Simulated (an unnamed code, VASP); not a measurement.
## Two plane-wave programs on B6As

```
B As
1.0
     5.45777    0.00000    0.00000
    -2.72888    4.72656    0.00000
     0.00000    0.00000    3.71778
B As
6 1
Direct
  0.35165 0.00000 0.00000
  0.00000 0.35165 0.00000
  0.64835 0.64835 0.00000
  0.64835 0.00000 0.00000
  0.00000 0.64835 0.00000
  0.35165 0.35165 0.00000
  0.00000 0.00000 0.00000
```

Alike in both runs: functional PBE; k mesh 9 × 9 × 10; occupations gaussian, width 0.1 eV; no spin polarisation.

The unnamed code relaxed the structure, and its values are those at the end. VASP's run is a single point on that final structure, the one shown.

```csv
,VASP,unnamed code
version,VASP 6.6.1,unnamed code
potentials or method,"VASP PAW PBE potentials, release 64 (B, As), cutoff 520 eV","scalar-relativistic, plane waves, PAW"
valence electrons in the cell,23,33
```

```csv
,VASP,unnamed code,unnamed code less VASP
gap on the k mesh at the Fermi level (eV),none,none,-
pressure (GPa),0.6,0.0,-0.57
rms of the force components (eV/Å),0.057,0.001,-0.0550
```

A gap of «none» marks a metal or a gap that the smearing closes. With one functional, cell and mesh, what is left measures potentials, basis and numerics. VASP's potentials hold 23 valence electrons a cell and the unnamed code's 33, so a difference there can come from the potentials and not from the codes.

Run times:

- unnamed code: 40 s of wall time on 1 thread of an Arm Neoverse V1, started by `dft run input.yaml --threads 1 --pin off --max-ram 2048MiB --backend cpu --events-out ev --progress --plain --runs-dir out`.

Each run was timed once on a shared host, so it is rough. The unnamed code's time covers its whole relaxation, of 4 steps. The unnamed code was a development build. These times show the scale of the cost.
